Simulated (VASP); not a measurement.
# MoS2 in VASP: single point with PBEsol+D3(BJ)

Aim: the single point of MoS2 with PBEsol+D3(BJ).

All numbers are computed with VASP 6.6.1; they aren't measurements. Logs are shortened: lines on timing, memory, paths and dates and some standing lists are left out, and cuts for length are marked.

### Step 1. The cell of the first run

The cell holds a slab with vacuum, 3 atoms: a = 3.117 Å, b = 3.117 Å, c = 25.050 Å, α = 90.00°, β = 90.00°, γ = 120.00°.

### Step 2. Single point, PBEsol+D3(BJ)

Contents of INCAR:

```
PREC = Accurate
ENCUT = 400
EDIFF = 1E-6
ISMEAR = 0
SIGMA = 0.04
LREAL = False
LASPH = True
NELM = 120
ALGO = Normal
ISIF = 2
LWAVE = False
LCHARG = True
LDIPOL = True
IDIPOL = 3
DIPOL = 0.5 0.5 0.616
GGA = PS
IVDW = 12
LELF = True
LVHAR = True
LVACPOTAV = True
NBANDS = 20
GGA_COMPAT = False
NELMDL = -8
```

Contents of KPOINTS:

```
Automatic mesh
0
Gamma
  12 12 1
```

Contents of POSCAR:

```
MoS2
1.0
    3.1168880913      0.0000000000      0.0000000000
   -1.5584440457      2.6993042678      0.0000000000
    0.0000000000      0.0000000000     25.0498156247
S Mo
2 1
Direct
    0.6666666667      0.3333333333      0.5504094538
    0.6666666667      0.3333333333      0.6790076466
    0.3333333333      0.6666666667      0.6173895978
```

Potentials or basis: VASP PAW PBE potentials, release 64 (S, Mo_sv).

Command:

```
$ cat potpaw_PBE.64/S/POTCAR potpaw_PBE.64/Mo_sv/POTCAR > POTCAR
$ mpirun -np 1 vasp_std > vasp.out
```

OUTCAR:

```text
PREC = Accurate
   ENCUT = 400
   EDIFF = 1E-6
   ISMEAR = 0
   LREAL = False
   LASPH = True
   NELM = 120
   ISIF = 2
   GGA = PS
   IVDW = 12
   NELMDL = -8
 IVDW          = 12

 ion  position               nearest neighbor table
   1  0.667  0.333  0.550-   3 2.46   3 2.46   3 2.46
   2  0.667  0.333  0.679-   3 2.37   3 2.37   3 2.37
   3  0.333  0.667  0.617-   2 2.37   2 2.37   2 2.37   1 2.46   1 2.46   1 2.46

  LATTYP: Found a hexagonal cell.
 ALAT       =     3.1168880913
 C/A-ratio  =     8.0368030199

  Lattice vectors:

 A1 = (   3.1168880913,   0.0000000000,   0.0000000000)
 A2 = (  -1.5584440457,   2.6993042678,   0.0000000000)
 A3 = (   0.0000000000,   0.0000000000,  25.0498156247)

Analysis of symmetry for initial positions (statically):
=====================================================================
 Subroutine PRICEL returns:
 Original cell was already a primitive cell.

 Routine SETGRP: Setting up the symmetry group for a
 hexagonal supercell.

 Subroutine GETGRP returns: Found  6 space group operations
 (whereof  6 operations were pure point group operations)
 out of a pool of 24 trial point group operations.

The static configuration has the point symmetry C_3v.

Analysis of symmetry for dynamics (positions and initial velocities):
=====================================================================
 Subroutine PRICEL returns:
 Original cell was already a primitive cell.

 Routine SETGRP: Setting up the symmetry group for a
 hexagonal supercell.

 Subroutine GETGRP returns: Found  6 space group operations
 (whereof  6 operations were pure point group operations)
 out of a pool of 24 trial point group operations.

The dynamic configuration has the point symmetry C_3v.

 Subroutine INISYM returns: Found  6 space group operations
 (whereof  6 operations are pure point group operations),
 and found     1 'primitive' translations

----------------------------------------------------------------------------------------

                                     Primitive cell

  volume of cell :     210.7549

  direct lattice vectors                    reciprocal lattice vectors
     3.116888091  0.000000000  0.000000000     0.320832821  0.185232916  0.000000000
    -1.558444046  2.699304268  0.000000000     0.000000000  0.370465831  0.000000000
     0.000000000  0.000000000 25.049815625     0.000000000  0.000000000  0.039920454

  length of vectors
     3.116888091  3.116888091 25.049815625     0.370465831  0.370465831  0.039920454

  position of ions in fractional coordinates (direct lattice)
     0.666666667  0.333333333  0.550409454
     0.666666667  0.333333333  0.679007647
     0.333333333  0.666666667  0.617389598

  ion indices of the primitive-cell ions
   primitive index   ion index
                 1           1
                 2           2
                 3           3

----------------------------------------------------------------------------------------

 KPOINTS: Automatic mesh

Automatic generation of k-mesh.
 Grid dimensions read from file:
 generate k-points for:   12   12    1

 Generating k-lattice:

  Cartesian coordinates                     Fractional coordinates (reciprocal lattice)
     0.026736068  0.015436076  0.000000000     0.083333333 -0.000000000  0.000000000
     0.000000000  0.030872153  0.000000000     0.000000000  0.083333333  0.000000000
     0.000000000  0.000000000  0.039920454     0.000000000  0.000000000  1.000000000

  Length of vectors
     0.030872153  0.030872153  0.039920454

  Shift w.r.t. Gamma in fractional coordinates (k-lattice)
     0.000000000  0.000000000  0.000000000

 Subroutine IBZKPT returns following result:
 ===========================================

 Found     19 irreducible k-points:

 Following reciprocal coordinates:
            Coordinates               Weight
  0.000000  0.000000  0.000000      1.000000
  0.083333 -0.000000  0.000000      6.000000
  0.166667  0.000000  0.000000      6.000000
  0.250000  0.000000  0.000000      6.000000
  0.333333  0.000000  0.000000      6.000000
  0.416667 -0.000000  0.000000      6.000000
[... 11 lines left out ...]
  0.333333  0.250000  0.000000     12.000000
  0.333333  0.333333  0.000000      2.000000
   k-points           NKPTS =     19   k-points in BZ     NKDIM =     19   number of bands    NBANDS=     20
   number of dos      NEDOS =    301   number of ions     NIONS =      3
   total plane-waves  NPLWV =  67200
   dimension x,y,z NGX =    20 NGY =   20 NGZ =  168
   dimension x,y,z NGXF=    40 NGYF=   40 NGZF=  336
   ions per type =               2   1
   NGX,Y,Z   is equivalent  to a cutoff of  10.67, 10.67, 11.15 a.u.
   NGXF,Y,Z  is equivalent  to a cutoff of  21.33, 21.33, 22.30 a.u.
 SYSTEM =  unknown system
   PREC   = accura    normal or accurate (medium, high low for compatibility)
   ISTART =      0    job   : 0-new  1-cont  2-samecut
   ICHARG =      2    charge: 1-file 2-atom 10-const
   ISPIN  =      1    spin polarized calculation?
   LNONCOLLINEAR =      F non collinear calculations
   LSORBIT =      F    spin-orbit coupling
   LASPH  =      T    aspherical Exc in radial PAW
   ENCUT  =  400.0 eV  29.40 Ry    5.42 a.u.   5.08  5.08 40.85*2*pi/ulx,y,z
   NELM   =    120;   NELMIN=  2; NELMDL= -8     # of ELM steps
   EDIFF  = 0.1E-05   stopping-criterion for ELM
   LREAL  =      F    real-space projection
   EDIFFG = 0.1E-04   stopping-criterion for IOM
   NSW    =      0    number of steps for IOM
   IBRION =     -1    ionic relax: 0-MD 1-quasi-New 2-CG
   NFREE  =      0    steps in history (QN), initial steepest desc. (CG)
   ISIF   =      2    stress and relaxation
   ISYM   =      2    0-nonsym 1-usesym 2-fastsym
   POTIM  = 0.5000    time-step for ionic-motion
   TEBEG  =    0.0;   TEEND  =   0.0 temperature during run
   PSTRESS=    0.0 pullay stress
   NELECT =      26.0000    total number of electrons
   NUPDOWN=      -1.0000    fix difference up-down
   EMIN   =  10.00;   EMAX   =-10.00  energy-range for DOS
   EFERMI =   0.00;   METHOD = LEGACY
   ISMEAR =     0;   SIGMA  =   0.04  broadening in eV -4-tet -1-fermi 0-gaus
   EFERMI_NEDOS =   21; number of points for ismear=-14 and -15
   IALGO  =     38    algorithm
   IMIX   =      4    mixing-type and parameters
     AMIX     =   0.40;   BMIX     =  1.00
     AMIX_MAG =   1.60;   BMIX_MAG =  1.00
  volume/ion in A,a.u.               =      70.25       474.08
  Fermi-wavevector in a.u.,A,eV,Ry     =   0.814967  1.540065  9.036601  0.664171
  Thomas-Fermi vector in A             =   1.924970
   LORBIT       =      0    0 simple, 1 ext, 2 COOP (PROOUT), +10 PAW based schemes
   GGA     = PS    functional components
   LHFCALC =     F    Hartree Fock is set to
   AEXX    =    0.0000 exact exchange contribution
   IVDW    =    12    specifies the selected vdW correction
   LEPSILON=     F    determine dielectric tensor
   LRPA    =     F    only Hartree local field effects (RPA)
 non-spin polarized calculation
 Gauss-broadening in eV      SIGMA  =   0.04
  energy-cutoff  :      400.00
  volume of cell :      210.75
 maximum number of plane-waves:      3865
   NGX = 11   NGY = 11   NGZ = 81

 dipolmoment           0.000000      0.000000     -0.005257 electrons x Angstroem

 number of electron      26.0000001 magnetization

 dipolmoment           0.000000      0.000000      0.003708 electrons x Angstroem

 Free energy of the ion-electron system (eV)
  ---------------------------------------------------
  ext. energy  EPLUGINS =         0.00000000
  ---------------------------------------------------
  free energy    TOTEN  =       -23.31686784 eV

  energy without entropy =      -23.31686784  energy(sigma->0) =      -23.31686784

 E-fermi :  -2.3329     XC(G=0):  -3.1591

 val. band max:       -2.6498630870   @ k =   0.3333   0.3333   0.0000
 cond. band min:      -0.9510091904   @ k =   0.1667   0.1667   0.0000
 fundamental gap:      1.6988538966
 Fermi energy:        -2.3329278719

 k-point     1 :       0.0000    0.0000    0.0000
  band No.  band energies     occupation
      1     -63.3682      2.00000
      2     -37.5852      2.00000
      3     -37.2839      2.00000
      4     -37.2839      2.00000
      5     -16.8361      2.00000
      6     -15.6232      2.00000
[... 12 lines left out ...]
     19       2.9335      0.00000
     20       3.3637      0.00000

 k-point     2 :       0.0833   -0.0000    0.0000
  band No.  band energies     occupation
      1     -63.3649      2.00000
      2     -37.5791      2.00000
      3     -37.3152      2.00000
      4     -37.2910      2.00000
      5     -16.7251      2.00000
      6     -15.5705      2.00000
[... 12 lines left out ...]
     19       3.0796      0.00000
     20       3.5241      0.00000

 k-point     3 :       0.1667    0.0000    0.0000
  band No.  band energies     occupation
      1     -63.3560      2.00000
      2     -37.5625      2.00000
      3     -37.4001      2.00000
      4     -37.3104      2.00000
      5     -16.4085      2.00000
      6     -15.4198      2.00000
[... 12 lines left out ...]
     19       3.4968      0.00000
     20       3.9554      0.00000

 k-point     4 :       0.2500    0.0000    0.0000
  band No.  band energies     occupation
      1     -63.3437      2.00000
      2     -37.5404      2.00000
      3     -37.5139      2.00000
      4     -37.3367      2.00000
      5     -15.9374      2.00000
      6     -15.1939      2.00000
[... 12 lines left out ...]
     19       4.1394      0.00000
     20       4.6394      0.00000

 k-point     5 :       0.3333    0.0000    0.0000
  band No.  band energies     occupation
      1     -63.3313      2.00000
      2     -37.6275      2.00000
      3     -37.5164      2.00000
      4     -37.3629      2.00000
      5     -15.4082      2.00000
      6     -14.9321      2.00000
[... 12 lines left out ...]
     19       4.8241      0.00000
     20       5.1783      0.00000

 k-point     6 :       0.4167   -0.0000    0.0000
  band No.  band energies     occupation
      1     -63.3223      2.00000
      2     -37.7085      2.00000
      3     -37.4997      2.00000
      4     -37.3821      2.00000
      5     -14.9877      2.00000
      6     -14.6856      2.00000
[... 12 lines left out ...]
     19       5.0308      0.00000
     20       5.2585      0.00000

 k-point     7 :       0.5000    0.0000    0.0000
  band No.  band energies     occupation
      1     -63.3190      2.00000
      2     -37.7379      2.00000
      3     -37.4934      2.00000
      4     -37.3890      2.00000
      5     -14.8406      2.00000
      6     -14.5623      2.00000
[... 12 lines left out ...]
     19       5.1238      0.00000
     20       5.5288      0.00000
[... 162 lines left out ...]
 k-point    15 :       0.3333    0.1667    0.0000
  band No.  band energies     occupation
      1     -63.3190      2.00000
      2     -37.6812      2.00000
      3     -37.4935      2.00000
      4     -37.4486      2.00000
      5     -14.8497      2.00000
      6     -14.5660      2.00000
[... 12 lines left out ...]
     19       5.8880      0.00000
     20       6.1348      0.00000

 k-point    16 :       0.4167    0.1667    0.0000
  band No.  band energies     occupation
      1     -63.3161      2.00000
      2     -37.7008      2.00000
      3     -37.4882      2.00000
      4     -37.4609      2.00000
      5     -14.7280      2.00000
      6     -14.4446      2.00000
[... 12 lines left out ...]
     19       6.3188      0.00000
     20       6.6388      0.00000

 k-point    17 :       0.2500    0.2500    0.0000
  band No.  band energies     occupation
      1     -63.3190      2.00000
      2     -37.6543      2.00000
      3     -37.4936      2.00000
      4     -37.4766      2.00000
      5     -14.8533      2.00000
      6     -14.5664      2.00000
[... 12 lines left out ...]
     19       5.7662      0.00000
     20       6.0929      0.00000

 k-point    18 :       0.3333    0.2500    0.0000
  band No.  band energies     occupation
      1     -63.3145      2.00000
      2     -37.6595      2.00000
      3     -37.5223      2.00000
      4     -37.4852      2.00000
      5     -14.6631      2.00000
      6     -14.3732      2.00000
[... 12 lines left out ...]
     19       5.5778      0.00000
     20       6.6795      0.00000

 k-point    19 :       0.3333    0.3333    0.0000
  band No.  band energies     occupation
      1     -63.3128      2.00000
      2     -37.6233      2.00000
      3     -37.5776      2.00000
      4     -37.4820      2.00000
      5     -14.5976      2.00000
      6     -14.2937      2.00000
[... 12 lines left out ...]
     19       4.7933      0.00000
     20       6.9827      0.00000

------------------------ aborting loop because EDIFF is reached ----------------------------------------

 Edisp (eV)   -0.74487

 E8    (eV) :    -0.4884

  FORCE on cell =-STRESS in cart. coord.  units (eV):
  Direction    XX          YY          ZZ          XY          YZ          ZX
  --------------------------------------------------------------------------------------
  -------------------------------------------------------------------------------------
  Total      -0.88986    -0.88986    -2.74800     0.00000     0.00000    -0.00000
  in kB      -6.76482    -6.76482   -20.89052     0.00000     0.00000    -0.00000
  external pressure =      -11.47 kB  Pullay stress =        0.00 kB

 VOLUME and BASIS-vectors are now :
 -----------------------------------------------------------------------------
  energy-cutoff  :      400.00
  volume of cell :      210.75
      direct lattice vectors                 reciprocal lattice vectors
     3.116888091  0.000000000  0.000000000     0.320832821  0.185232916  0.000000000
    -1.558444046  2.699304268  0.000000000     0.000000000  0.370465831  0.000000000
     0.000000000  0.000000000 25.049815625     0.000000000  0.000000000  0.039920454

 POSITION                                       TOTAL-FORCE (eV/Angst)
 -----------------------------------------------------------------------------------
      1.55844      0.89977     13.78766         0.000000      0.000000      1.736407
      1.55844      0.89977     17.00902        -0.000000     -0.000000      0.181818
     -0.00000      1.79954     15.46550        -0.000000      0.000000     -1.918225
 -----------------------------------------------------------------------------------
    total drift:                                0.000001     -0.000001     -0.000050

  FREE ENERGIE OF THE ION-ELECTRON SYSTEM (eV)
  ---------------------------------------------------
  free  energy   TOTEN  =       -24.0617345231 eV

  energy  without entropy=      -24.0617345231  energy(sigma->0) =      -24.06173452

 vacuum level on the upper side and lower side of the slab         3.249         3.170
```

Run time: 89 s. Hardware: 1 thread of AMD EPYC 7R13 (Zen 3), shared host; peak memory 0.24 GiB.

Results:

* Free energy: -24.0617 eV
* Largest force: 1.918 eV/Å
* Band gap on the k mesh: 1.70 eV (least direct gap 1.98 eV)
* Dispersion energy per atom: -0.248 eV

Forces in eV/Å, atoms in the order of the input:
```
S    0.000  0.000  1.736
S    0.000  0.000  0.182
Mo   0.000  0.000 -1.918
```

Caveat: the PAW data sets were made with another functional, which shifts forces and pressure a little.
